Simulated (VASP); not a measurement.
# C (R-3m) in VASP: further runs, part 2 of 2

VASP 6.6.1. The steps go on from the part before.

## Step 4: Elastic constants, LDA

This run uses another cell than the first one, of 8.55 Å³/atom, 1.020 times its volume.

The input, INCAR:

```
SYSTEM = C
PREC = Accurate
ENCUT = 600
EDIFF = 1E-8
ISMEAR = 0
SIGMA = 0.01
LREAL = .FALSE.
LASPH = .TRUE.
NELM = 100
ALGO = Normal
ISIF = 3
LWAVE = .FALSE.
LCHARG = .FALSE.
GGA = CA
IBRION = 6
NFREE = 2
POTIM = 0.015
NSW = 1
```

The input, KPOINTS:

```
Automatic mesh
0
G
  12 12 12
  0 0 0
```

The input, POSCAR:

```
C
1.0
    1.2225045439      0.7058133275      3.3039531166
   -1.2225045439      0.7058133275      3.3039531166
    0.0000000000     -1.4116266550      3.3039531166
C
2
Direct
    0.8334286081      0.8334286081      0.8334286081
    0.1665713919      0.1665713919      0.1665713919
```

Potentials or basis: VASP PAW LDA potentials, release 64 (C).

Command:

```bash
cat potpaw_LDA.64/C/POTCAR > POTCAR
mpirun -np 1 vasp_std > vasp.out
```

OUTCAR:

```text
SYSTEM = C
   PREC = Accurate
   ENCUT = 600
   EDIFF = 1E-8
   ISMEAR = 0
   LREAL = .FALSE.
   LASPH = .TRUE.
   NELM = 100
   ISIF = 3
   GGA = CA
   IBRION = 6
   NFREE = 2
   POTIM = 0.015
   NSW = 1

 ion  position               nearest neighbor table
   1  0.833  0.833  0.833-   2 1.41   2 1.41   2 1.41
   2  0.167  0.167  0.167-   1 1.41   1 1.41   1 1.41

  LATTYP: Found a trigonal (rhomboedric) cell.
 ALAT       =     3.5928812964
 COS(alpha) =     0.7684497673

  Lattice vectors:

 A1 = (   1.2225045439,   0.7058133275,   3.3039531166)
 A2 = (  -1.2225045439,   0.7058133275,   3.3039531166)
 A3 = (   0.0000000000,  -1.4116266550,   3.3039531166)

Analysis of symmetry for initial positions (statically):
=====================================================================
 Subroutine PRICEL returns:
 Original cell was already a primitive cell.

 Routine SETGRP: Setting up the symmetry group for a
 trigonal (rhombohedral) supercell.

 Subroutine GETGRP returns: Found 12 space group operations
 (whereof 12 operations were pure point group operations)
 out of a pool of 12 trial point group operations.

The static configuration has the point symmetry D_3d.

Analysis of symmetry for dynamics (positions and initial velocities):
=====================================================================
 Subroutine PRICEL returns:
 Original cell was already a primitive cell.

 Routine SETGRP: Setting up the symmetry group for a
[... 655 lines left out ...]

 INTERNAL STRAIN TENSOR FOR ION    1 for displacements in x,y,z  (eV/Angst):
          X           Y           Z          XY          YZ          ZX
  --------------------------------------------------------------------------------
  x     0.00000     0.00000     0.00000   -13.36945     0.00000    -0.06421
  y   -13.41449    13.47034     0.00000    -0.00047    -0.06396    -0.00028
  z     0.06194     0.06168    -0.29450     0.00000     0.00147     0.00001

 INTERNAL STRAIN TENSORS FROM DISPLACED ATOMS
 ============================================

 INTERNAL STRAIN TENSOR FOR ION    1 for displacements in x,y,z  (eV/Angst):
          X           Y           Z          XY          YZ          ZX
  --------------------------------------------------------------------------------
  x     0.00000     0.00000     0.00000   -13.38429     0.00000    -0.06604
  y   -13.38429    13.38429    -0.00000     0.00000    -0.06604    -0.00000
  z     0.06013     0.06013    -0.29179     0.00000    -0.00000     0.00000

 INTERNAL STRAIN TENSOR FOR ION    2 for displacements in x,y,z  (eV/Angst):
          X           Y           Z          XY          YZ          ZX
  --------------------------------------------------------------------------------
  x     0.00000     0.00000     0.00000    13.38429     0.00000     0.06604
  y    13.38429   -13.38429     0.00000     0.00000     0.06604     0.00000
  z    -0.06013    -0.06013     0.29179     0.00000     0.00000     0.00000

 Eigenvectors and eigenvalues of the dynamical matrix
 ----------------------------------------------------

   1 f  =   47.991543 THz   301.539757 2PiTHz 1600.825560 cm-1   198.476984 meV
             X         Y         Z           dx          dy          dz
      0.000000  0.000000  8.260827    -0.707107    0.000006   -0.000000
      0.000000  0.000000  1.651032     0.707107   -0.000006    0.000000
[... 11 lines left out ...]
   4 f  =    0.000000 THz     0.000002 2PiTHz    0.000013 cm-1     0.000002 meV
             X         Y         Z           dx          dy          dz
      0.000000  0.000000  8.260827    -0.704856   -0.056371    0.000000
      0.000000  0.000000  1.651032    -0.704856   -0.056371    0.000000

   5 f/i=    0.000000 THz     0.000001 2PiTHz    0.000005 cm-1     0.000001 meV
             X         Y         Z           dx          dy          dz
      0.000000  0.000000  8.260827     0.000000   -0.000000   -0.707107
      0.000000  0.000000  1.651032    -0.000000    0.000000   -0.707107

   6 f/i=    0.000001 THz     0.000006 2PiTHz    0.000031 cm-1     0.000004 meV
             X         Y         Z           dx          dy          dz
      0.000000  0.000000  8.260827    -0.056371    0.704856   -0.000000
      0.000000  0.000000  1.651032    -0.056371    0.704856    0.000000

--------------------------------------------------------------------------------------------------------

 ELASTIC MODULI CONTR FROM IONIC RELAXATION (kBar)
 Direction    XX          YY          ZZ          XY          YZ          ZX
 --------------------------------------------------------------------------------
 XX        -296.5021    296.4627      0.0957      0.0000     -1.4628      0.0000
 YY         296.4627   -296.5021      0.0957     -0.0000      1.4628     -0.0000
 ZZ           0.0957      0.0957     -0.4644      0.0000      0.0000      0.0000
 XY           0.0000     -0.0000      0.0000   -296.4824      0.0000     -1.4628
 YZ          -1.4628      1.4628      0.0000      0.0000     -0.0072      0.0000
 ZX           0.0000     -0.0000      0.0000     -1.4628      0.0000     -0.0072
 --------------------------------------------------------------------------------

 TOTAL ELASTIC MODULI (kBar)
 Direction    XX          YY          ZZ          XY          YZ          ZX
 --------------------------------------------------------------------------------
 XX       11012.3473   2102.4001    -46.1944      0.0000     21.2127      0.0000
 YY        2102.4001  11012.3473    -46.1944     -0.0000    -21.2127     -0.0000
 ZZ         -46.1944    -46.1944    328.2289      0.0000     -0.0000      0.0000
 XY           0.0000     -0.0000      0.0000   4454.9736      0.0000     21.2127
 YZ          21.2127    -21.2127     -0.0000      0.0000     51.4634      0.0000
 ZX           0.0000     -0.0000      0.0000     21.2127      0.0000     51.4632
 --------------------------------------------------------------------------------
```

stdout:

```text
POSCAR found type information on POSCAR C
 POSCAR found :  1 types and       2 ions
 scaLAPACK will be used
 LDA part: xc-table for (Slater(with rela. corr.)+CA(PZ))
 , standard interpolation
 POSCAR, INCAR and KPOINTS ok, starting setup
 FFT: planning ... GRIDC
 FFT: planning ... GRID_SOFT
 FFT: planning ... GRID
 WAVECAR not read
 entering main loop
 Found     2 degrees of freedom:
 Adding 6 more for cell shape distortion
 Finite differences POTIM= 0.01500 DOF=   8
 bond charge predicted
 Finite differences progress:
 bond charge predicted
 Finite differences progress:
 bond charge predicted
 Finite differences progress:
 bond charge predicted
 Finite differences progress:
 bond charge predicted
 Finite differences progress:
 bond charge predicted
 Finite differences progress:
 bond charge predicted
 Finite differences progress:
 bond charge predicted
 Finite differences progress:
 bond charge predicted
 Finite differences progress:
 bond charge predicted
 Finite differences progress:
 bond charge predicted
 Finite differences progress:
 bond charge predicted
 Finite differences progress:
 bond charge predicted
 Finite differences progress:
 bond charge predicted
 Finite differences progress:
 bond charge predicted
 Finite differences progress:
 bond charge predicted
 Finite differences progress:
```

Wall time 17 min (1 thread of AMD EPYC 7R13 (Zen 3), shared host); peak memory 0.34 GiB.

Results:

```
Voigt bulk modulus            : 293 GPa
Highest phonon frequency at Γ : 1601 cm⁻¹
```

Phonon frequencies in cm⁻¹ (negative: imaginary):
```csv
q point,frequencies
"(0.000, 0.000, 0.000)",0 0 0 882 1601 1601
```

Elastic tensor in Voigt notation (GPa, in the Cartesian axes of the cell as first typed):
```
1102  211   -4    2    0    0
 211 1102   -4   -2    0    0
  -4   -4   32    0    0    0
   2   -2    0    5    0    0
   0    0    0    0    5    2
   0    0    0    0    2  445
```

Clamped-ion elastic tensor (GPa):
```
1132  181   -4    2    0    0
 181 1132   -4   -2    0    0
  -4   -4   32    0    0    0
   2   -2    0    5    0    0
   0    0    0    0    5    2
   0    0    0    0    2  475
```

Pressure term: the pressures along x, y and z are 0.69, 0.69 and −0.39 GPa, from the first "in kB" line of OUTCAR. By the convention of its IBRION = 6 tables, VASP leaves the pressure out of the nine constants of the upper-left block (C11, C12, …, C33). The slopes of stress against strain, which give the moduli and decide stability, include it. So each of those nine had the mean of the pressures along its two axes added, and the others, such as C44, are unchanged. For a stress that isn't hydrostatic this is approximate, and the constants may still be off by about 1.1 GPa. That makes C11 1102 GPa in place of 1101. The table in the OUTCAR excerpt is as VASP printed it.
